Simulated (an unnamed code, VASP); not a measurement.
# One calculation of Mo, two programs

```
Mo
1.0
     0.00000   -6.32120    6.32120
     6.32120   -6.32120    0.00000
     6.32120    0.00000    6.32120
Mo
32
Direct
  0.00000 0.50000 0.00000
  0.50000 0.50000 0.00000
  0.12500 0.62500 0.12500
  0.62500 0.62500 0.12500
  0.25000 0.75000 0.25000
  0.75000 0.75000 0.25000
  0.37500 0.87500 0.37500
  0.87500 0.87500 0.37500
  0.00000 0.00000 0.00000
  0.50000 0.00000 0.00000
  0.12500 0.12500 0.12500
  0.62500 0.12500 0.12500
  0.25000 0.25000 0.25000
  0.75000 0.25000 0.25000
  0.37500 0.37500 0.37500
  0.00000 0.50000 0.50000
  0.87500 0.37500 0.37500
  0.50000 0.50000 0.50000
  0.12500 0.62500 0.62500
  0.62500 0.62500 0.62500
  0.25000 0.75000 0.75000
  0.75000 0.75000 0.75000
  0.37500 0.87500 0.87500
  0.87500 0.87500 0.87500
  0.00000 0.00000 0.50000
  0.50000 0.00000 0.50000
  0.12500 0.12500 0.62500
  0.62500 0.12500 0.62500
  0.25000 0.25000 0.75000
  0.75000 0.25000 0.75000
  0.37500 0.37500 0.87500
  0.87500 0.37500 0.87500
```

Alike in both runs: task single point; functional PBE; k mesh 4 × 4 × 4; occupations gaussian, width 0.1 eV; no spin polarisation.

|  | VASP | unnamed code |
| --- | --- | --- |
| version | VASP 6.6.1 | unnamed code |
| potentials or method | VASP PAW PBE potentials, release 64 (Mo_sv) | scalar-relativistic, plane waves, PAW |
| plane-wave cutoff (eV) | 520 | 420 |
| valence electrons in the cell | 448 | 448 |

|  | VASP | unnamed code | unnamed code less VASP |
| --- | --- | --- | --- |
| gap on the k mesh at the Fermi level (eV) | none | none | - |
| pressure (GPa) | 0.7 | 0.2 | -0.48 |

A gap of «none» marks a metal or a gap that the smearing closes.

Cost of the runs:

|  | VASP | unnamed code |
| --- | --- | --- |
| wall time | not given | 32 s |
| run on | 4 cores (one MPI rank each) | 4 threads |
| processor | virtual AMD Turin | Arm Neoverse N1 |
| launch command | `mpirun -np 4 vasp_std > vasp.out` | `dft run input.yaml --threads 4 --pin off --max-ram 8192MiB --backend cpu --events-out ev --progress --plain --runs-dir out` |

Each time is that of a single run on a shared host, so it is rough. A time includes anything else that the run computed. The unnamed code was a development build. These times show the scale of the cost.
